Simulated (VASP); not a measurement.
# Be (Fd-3m) in VASP: relaxation of cell and atoms with r2SCAN

Aim: the relaxation of cell and atoms of Be with r2SCAN.

All numbers are computed with VASP 6.6.1; they aren't measurements. Logs are shortened: lines on timing, memory, paths and dates and some standing lists are left out, and cuts for length are marked.

### 1 The cell of the first run

Symmetry: Fd-3m, No. 227, cubic system. The conventional cell has a = 4.171 Å, b = 4.171 Å, c = 4.171 Å, α = 90.00°, β = 90.00°, γ = 90.00°. Within 2.4 Å of Be (site symmetry -43m) lie 4 Be at 1.81 Å.

This isn't the form of Be at room conditions, which is hcp.

### 2 Relaxation of cell and atoms, r2SCAN

POSCAR

```
Be
1.0
    0.0000000000      2.0853858761      2.0853858761
    2.0853858761      0.0000000000      2.0853858761
    2.0853858761      2.0853858761      0.0000000000
Be
2
Direct
    0.5000000000      0.5000000000      0.5000000000
    0.7500000000      0.7500000000      0.7500000000
```

INCAR.step1

```
ALGO = Normal
EDIFF = 1E-5
EDIFFG = -0.005
ENCUT = 660
GGA = PE
GGA_COMPAT = False
IBRION = 2
ISIF = 3
ISMEAR = 0
LASPH = True
LCHARG = False
LREAL = False
LWAVE = True
NELM = 120
NELMIN = 4
NSW = 100
PREC = Accurate
SIGMA = 0.1
```

INCAR.step2

```
ALGO = Normal
EDIFF = 1E-7
EDIFFG = -0.04
ENCUT = 660
GGA_COMPAT = False
IBRION = 2
ISIF = 3
ISMEAR = 0
ISTART = 1
LASPH = True
LCHARG = False
LMIXTAU = True
LREAL = False
LWAVE = False
METAGGA = R2SCAN
NELM = 120
NELMIN = 4
NSW = 90
PREC = Accurate
SIGMA = 0.1
```

KPOINTS

```
k-points
0
Gamma
  8 8 8
```

Potentials or basis: VASP PAW PBE potentials, release 64 (Be).

Run with:

```sh
cat potpaw_PBE.64/Be/POTCAR > POTCAR
cp INCAR.step1 INCAR
mpirun -np 1 vasp_std > vasp.out
cp INCAR.step2 INCAR
mpirun -np 1 vasp_std > vasp.out
```

OUTCAR:

```text
EDIFF = 1E-7
   EDIFFG = -0.04
   ENCUT = 660
   IBRION = 2
   ISIF = 3
   ISMEAR = 0
   ISTART = 1
   LASPH = True
   LREAL = False
   METAGGA = R2SCAN
   NELM = 120
   NELMIN = 4
   NSW = 90
   PREC = Accurate

 ion  position               nearest neighbor table
   1  0.500  0.500  0.500-   2 1.81   2 1.81   2 1.81   2 1.81
   2  0.750  0.750  0.750-   1 1.81   1 1.81   1 1.81   1 1.81

  LATTYP: Found a face centered cubic cell.
 ALAT       =     4.1707717522

  Lattice vectors:

 A1 = (   0.0000000000,   2.0853858761,   2.0853858761)
 A2 = (   2.0853858761,   0.0000000000,   2.0853858761)
 A3 = (   2.0853858761,   2.0853858761,   0.0000000000)

Analysis of symmetry for initial positions (statically):
=====================================================================
 Subroutine PRICEL returns:
 Original cell was already a primitive cell.

 Routine SETGRP: Setting up the symmetry group for a
 face centered cubic supercell.

 Subroutine GETGRP returns: Found 48 space group operations
 (whereof 24 operations were pure point group operations)
 out of a pool of 48 trial point group operations.

The static configuration has the point symmetry T_d .
 The point group associated with its full space group is O_h .

Analysis of symmetry for dynamics (positions and initial velocities):
=====================================================================
 Subroutine PRICEL returns:
 Original cell was already a primitive cell.

 Routine SETGRP: Setting up the symmetry group for a
 face centered cubic supercell.

 Subroutine GETGRP returns: Found 48 space group operations
 (whereof 24 operations were pure point group operations)
 out of a pool of 48 trial point group operations.

The dynamic configuration has the point symmetry T_d .
 The point group associated with its full space group is O_h .

 Subroutine INISYM returns: Found 48 space group operations
 (whereof 24 operations are pure point group operations),
 and found     1 'primitive' translations

----------------------------------------------------------------------------------------

                                     Primitive cell

  volume of cell :      18.1380

  direct lattice vectors                    reciprocal lattice vectors
     0.000000000  2.085385876  2.085385876    -0.239763780  0.239763780  0.239763780
     2.085385876  0.000000000  2.085385876     0.239763780 -0.239763780  0.239763780
     2.085385876  2.085385876  0.000000000     0.239763780  0.239763780 -0.239763780

  length of vectors
     2.949180989  2.949180989  2.949180989     0.415283048  0.415283048  0.415283048

  position of ions in fractional coordinates (direct lattice)
     0.500000000  0.500000000  0.500000000
     0.750000000  0.750000000  0.750000000

  ion indices of the primitive-cell ions
   primitive index   ion index
                 1           1
                 2           2

----------------------------------------------------------------------------------------

 KPOINTS: k-points

Automatic generation of k-mesh.
 Grid dimensions read from file:
 generate k-points for:    8    8    8

 Generating k-lattice:

  Cartesian coordinates                     Fractional coordinates (reciprocal lattice)
    -0.029970472  0.029970472  0.029970472     0.125000000  0.000000000  0.000000000
     0.029970472 -0.029970472  0.029970472     0.000000000  0.125000000  0.000000000
     0.029970472  0.029970472 -0.029970472     0.000000000  0.000000000  0.125000000

  Length of vectors
     0.051910381  0.051910381  0.051910381

  Shift w.r.t. Gamma in fractional coordinates (k-lattice)
     0.000000000  0.000000000  0.000000000

 Subroutine IBZKPT returns following result:
 ===========================================

 Found     29 irreducible k-points:

 Following reciprocal coordinates:
            Coordinates               Weight
  0.000000  0.000000  0.000000      1.000000
  0.125000  0.000000  0.000000      8.000000
  0.250000  0.000000  0.000000      8.000000
  0.375000  0.000000  0.000000      8.000000
  0.500000  0.000000  0.000000      4.000000
  0.125000  0.125000  0.000000      6.000000
[... 16 lines left out ...]
  0.500000  0.250000  0.125000     48.000000
 -0.375000  0.250000  0.125000     24.000000
 [... further k-points ...]
   k-points           NKPTS =     29   k-points in BZ     NKDIM =     29   number of bands    NBANDS=      6
   number of dos      NEDOS =    301   number of ions     NIONS =      2
   total plane-waves  NPLWV =  21952
   dimension x,y,z NGX =    28 NGY =   28 NGZ =   28
   dimension x,y,z NGXF=    56 NGYF=   56 NGZF=   56
   ions per type =               2
   NGX,Y,Z   is equivalent  to a cutoff of  15.78, 15.78, 15.78 a.u.
   NGXF,Y,Z  is equivalent  to a cutoff of  31.57, 31.57, 31.57 a.u.
 SYSTEM =  unknown system
   PREC   = accura    normal or accurate (medium, high low for compatibility)
   ISTART =      1    job   : 0-new  1-cont  2-samecut
   ICHARG =      0    charge: 1-file 2-atom 10-const
   ISPIN  =      1    spin polarized calculation?
   LNONCOLLINEAR =      F non collinear calculations
   LSORBIT =      F    spin-orbit coupling
   LASPH  =      T    aspherical Exc in radial PAW
   ENCUT  =  660.0 eV  48.51 Ry    6.96 a.u.   6.18  6.18  6.18*2*pi/ulx,y,z
   NELM   =    120;   NELMIN=  4; NELMDL=  0     # of ELM steps
   EDIFF  = 0.1E-06   stopping-criterion for ELM
   LREAL  =      F    real-space projection
   EDIFFG = -.4E-01   stopping-criterion for IOM
   NSW    =     90    number of steps for IOM
   IBRION =      2    ionic relax: 0-MD 1-quasi-New 2-CG
   NFREE  =      1    steps in history (QN), initial steepest desc. (CG)
   ISIF   =      3    stress and relaxation
   ISYM   =      2    0-nonsym 1-usesym 2-fastsym
   POTIM  = 0.5000    time-step for ionic-motion
   TEBEG  =    0.0;   TEEND  =   0.0 temperature during run
   PSTRESS=    0.0 pullay stress
   NELECT =       4.0000    total number of electrons
   NUPDOWN=      -1.0000    fix difference up-down
   EMIN   =  10.00;   EMAX   =-10.00  energy-range for DOS
   EFERMI =   0.00;   METHOD = LEGACY
   ISMEAR =     0;   SIGMA  =   0.10  broadening in eV -4-tet -1-fermi 0-gaus
   EFERMI_NEDOS =   21; number of points for ismear=-14 and -15
   IALGO  =     38    algorithm
   IMIX   =      4    mixing-type and parameters
     AMIX     =   0.40;   BMIX     =  1.00
     AMIX_MAG =   1.60;   BMIX_MAG =  1.00
  volume/ion in A,a.u.               =       9.07        61.20
  Fermi-wavevector in a.u.,A,eV,Ry     =   0.989081  1.869092 13.310317  0.978281
  Thomas-Fermi vector in A             =   2.120654
   LORBIT       =      0    0 simple, 1 ext, 2 COOP (PROOUT), +10 PAW based schemes
   METAGGA = R2SCAN    functional components
   LHFCALC =     F    Hartree Fock is set to
   AEXX    =    0.0000 exact exchange contribution
   IVDW    =     0    specifies the selected vdW correction
   LEPSILON=     F    determine dielectric tensor
   LRPA    =     F    only Hartree local field effects (RPA)
 conjugate gradient relaxation of ions
 non-spin polarized calculation
 Gauss-broadening in eV      SIGMA  =   0.10
  energy-cutoff  :      660.00
  volume of cell :       18.14
 maximum number of plane-waves:       725
 NGX is ok and might be reduce to    28

--------------------------------------- Ionic step        1  -------------------------------------------

 number of electron       4.0000000 magnetization

 Free energy of the ion-electron system (eV)
  ---------------------------------------------------
  ext. energy  EPLUGINS =         0.00000000
  ---------------------------------------------------
  free energy    TOTEN  =        -3.98411342 eV

  energy without entropy =       -3.97948384  energy(sigma->0) =       -3.98179863

 E-fermi :   5.0921     XC(G=0): -10.6837

 val. band max:        4.8725927993   @ k =  -0.2500   0.2500   0.0000
 cond. band min:       5.1377251274   @ k =  -0.3750   0.2500   0.0000
 fundamental gap:      0.2651323280
 Fermi energy:         5.0920970405

 k-point     1 :       0.0000    0.0000    0.0000
  band No.  band energies     occupation
      1      -5.3745      2.00000
      2      12.2404      0.00000
      3      12.2404      0.00000
      4      12.2404      0.00000
      5      15.2399      0.00000
      6      15.2399      0.00000

 k-point     2 :       0.1250    0.0000    0.0000
  band No.  band energies     occupation
      1      -5.0494      2.00000
      2       9.6828      0.00000
      3      11.4331      0.00000
      4      11.4331      0.00000
      5      16.2759      0.00000
      6      16.2759      0.00000
[... 292 lines left out ...]
 POSITION                                       TOTAL-FORCE (eV/Angst)
 -----------------------------------------------------------------------------------
      2.43401      2.43401      2.43401         0.000000      0.000000      0.000000
      3.65102      3.65102      3.65102        -0.000000     -0.000000     -0.000000
 -----------------------------------------------------------------------------------
    total drift:                                0.000000      0.000000     -0.000000

  FREE ENERGIE OF THE ION-ELECTRON SYSTEM (eV)
  ---------------------------------------------------
  free  energy   TOTEN  =        -5.2358811207 eV

  energy  without entropy=       -5.2263357349  energy(sigma->0) =       -5.23110843

--------------------------------------- Ionic step        4  -------------------------------------------

 number of electron       4.0000000 magnetization

 Free energy of the ion-electron system (eV)
  ---------------------------------------------------
  ext. energy  EPLUGINS =         0.00000000
  ---------------------------------------------------
  free energy    TOTEN  =        -5.24368722 eV

  energy without entropy =       -5.23342507  energy(sigma->0) =       -5.23855614

 E-fermi :   1.7612     XC(G=0):  -8.8956

 val. band max:        1.7435711930   @ k =   0.5000   0.3750   0.0000
 cond. band min:       1.7692084244   @ k =   0.3750   0.3750   0.0000
 fundamental gap:      0.0256372314
 Fermi energy:         1.7611674931

 k-point     1 :       0.0000    0.0000    0.0000
  band No.  band energies     occupation
      1      -6.0722      2.00000
      2       6.8802      0.00000
      3       6.8802      0.00000
      4       6.8802      0.00000
      5       9.4103      0.00000
      6       9.4103      0.00000

 k-point     2 :       0.1250    0.0000    0.0000
  band No.  band energies     occupation
      1      -5.8215      2.00000
      2       5.1589      0.00000
      3       6.3768      0.00000
      4       6.3768      0.00000
      5      10.0625      0.00000
      6      10.0625      0.00000
[... 220 lines left out ...]
 POSITION                                       TOTAL-FORCE (eV/Angst)
 -----------------------------------------------------------------------------------
      2.46732      2.46732      2.46732         0.000000      0.000000      0.000000
      3.70098      3.70098      3.70098        -0.000000     -0.000000     -0.000000
 -----------------------------------------------------------------------------------
    total drift:                                0.000000      0.000000     -0.000000

  FREE ENERGIE OF THE ION-ELECTRON SYSTEM (eV)
  ---------------------------------------------------
  free  energy   TOTEN  =        -5.2436872159 eV

  energy  without entropy=       -5.2334250716  energy(sigma->0) =       -5.23855614

 reached required accuracy - stopping structural energy minimisation
```

Run time: 2.1 min. Hardware: 1 thread of Intel Xeon 8481C, shared host; peak memory 0.15 GiB.

Results:

* Free energy: -5.2437 eV
* Relaxed volume: 15.02 Å³/atom
* Relaxed cell: a = 3.489 Å, b = 3.489 Å, c = 3.489 Å, α = 60.00°, β = 60.00°, γ = 60.00°
* Space group after relaxing (to 0.1 Å): Fd-3m (No. 227)
* Energy gained by relaxing: 629.8 meV/atom
* Ionic steps: 4
* Pressure after relaxing: 0.2 GPa
* Band gap on the k mesh: zero (bands 2 and 3 overlap by 6.63 eV)

Step by step:
```csv
step,energy change (eV),largest force (eV/Å),pressure (GPa),volume (Å³)
1,0.0000,0.0000,49.15,18.14
2,-1.1898,0.0000,6.64,26.46
3,-1.2518,0.0000,1.99,28.84
4,-1.2596,0.0000,0.16,30.04
```

Final structure:
```
Be
1.0
     0.00000    2.46732    2.46732
     2.46732    0.00000    2.46732
     2.46732    2.46732    0.00000
Be
2
Cartesian
  2.4673 2.4673 2.4673
  3.7010 3.7010 3.7010
```

Caveat: the volume moved by over 15 % at a fixed basis, so the end points are rough; the PAW data sets were made with another functional, which shifts forces and pressure a little.

The gap in the log of VASP goes by the Fermi energy; the results here count the filled bands.